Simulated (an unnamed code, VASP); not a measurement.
## Si63W: VASP beside the unnamed code

```xyz
64
Lattice="6.6509 6.6509 3.8448 -9.9763 3.3254 1.9224 3.3254 -9.9763 9.6119" Properties=species:S:1:pos:R:3 pbc="T T T"
W    -5.4693   -5.4710   11.5765
Si   -2.1363   -2.1363    9.6119
Si   -5.4617    1.1892    3.8448
Si    1.1892    1.1892    7.6895
Si    4.5146    4.5146    5.7672
Si    1.1892   -5.4617   11.5343
Si    4.5146   -2.1363    9.6119
Si   -2.1363   -2.1363    5.7672
Si    1.1892    1.1892    3.8448
Si    1.1892   -5.4617    7.6895
Si   -2.1363    4.5146    9.6119
Si   -2.1363   -2.1363   13.4567
Si    1.1892    1.1892   11.5343
Si   -5.4617    1.1892    7.6895
Si   -2.1363    4.5146    5.7672
Si    4.5146   -2.1363   13.4567
Si   -4.5146    2.1363    1.9224
Si    2.1363   -4.5146    9.6119
Si    5.4617   -1.1892    7.6895
Si   -1.1892   -1.1892    3.8448
Si    2.1366    2.1975    1.8822
Si    2.1363   -4.5146    5.7672
Si   -1.1892    5.4617    7.6895
Si   -1.1892   -1.1892   11.5343
Si    2.1363    2.1363    9.6119
Si   -4.5146    2.1363    5.7672
Si   -1.1892    5.4617    3.8448
Si   -4.5527   -4.4699    9.6084
Si   -1.1892   -1.1892    7.6895
Si    5.4617   -1.1892   11.5343
Si    2.1363    2.1363    5.7672
Si    5.4617    5.4617    3.8448
Si    2.1274   -8.7653    9.6123
Si   -4.5146   -2.1363    9.6119
Si   -1.1892    1.1892    7.6895
Si   -7.8401    1.1892    3.8448
Si   -1.1892   -5.4617   11.5343
Si   -4.5146   -2.1363    5.7672
Si    2.1363    4.5146    5.7672
Si    2.1363   -2.1363    9.6119
Si    5.4617    1.1892    7.6895
Si   -1.1892    1.1892    3.8448
Si    5.4617   -5.4617   11.5343
Si   -1.1892   -5.4617    7.6895
Si    2.1363   -2.1363    5.7672
Si   -1.1892    1.1892   11.5343
Si   -4.5146    4.5146    5.7672
Si    2.1363   -2.1363   13.4567
Si   -2.1363   -4.5146    9.6119
Si    1.1892   -1.1892    7.6895
Si    4.5146    2.1363    5.7672
Si   -2.1363    2.1363    1.9224
Si    4.5146   -4.5146    9.6119
Si    1.1892   -1.1892    3.8448
Si   -2.1074    8.8153    5.7581
Si   -2.1363    2.1363    9.6119
Si    1.1892    5.4617    7.6895
Si   -5.4617    5.4617    3.8448
Si    1.1892   -1.1892   11.5343
Si   -5.4617   -1.1892    7.6895
Si   -2.1363    2.1363    5.7672
Si    4.5146    2.1363    9.6119
Si    1.1892    5.4617    3.8448
Si    7.8401   -1.1892   11.5343
```

Alike in both runs: task relaxation of the atoms; functional PBE; k mesh 1 × 1 × 1; occupations gaussian, width 0.05 eV; collinear spin.

```csv
,VASP,unnamed code
version,VASP 6.6.1,unnamed code
potentials or method,"VASP PAW PBE potentials, release 64 (W_sv, Si)","scalar-relativistic, plane waves, PAW"
plane-wave cutoff (eV),520,420
valence electrons in the cell,266,266
```

The unnamed code gave:

```
net moment per atom (μB)                                      : 0.03
size of the moment on the site where the two differ most (μB) : 0.87
```

Q: What did VASP give for the same quantities?

A: net moment per atom (μB): 0.03; size of the moment on the site where the two differ most (μB): 1.15.

Site moments also hang on the region over which each program counts them.

Neither program's run includes spin-orbit coupling.

Run times:

|  | VASP | unnamed code |
| --- | --- | --- |
| wall time | not given | 64 s |
| run on | 1 MPI rank | 4 threads |
| processor | AMD EPYC 7R13 (Zen 3) | AMD EPYC 7R43 (Zen 3) |
| GPUs | 1 NVIDIA H100 GPU | none |
| launch command | `mpirun -np 1 vasp_gam > vasp.out` | `dft run input.yaml --threads 4 --pin off --max-ram 10240MiB --backend cpu --events-out ev --progress --plain --runs-dir out` |

Each run was timed once on a shared host, so it is rough. The unnamed code's time covers its whole relaxation, of 5 steps. The unnamed code was a development build. These times show the scale of the cost.
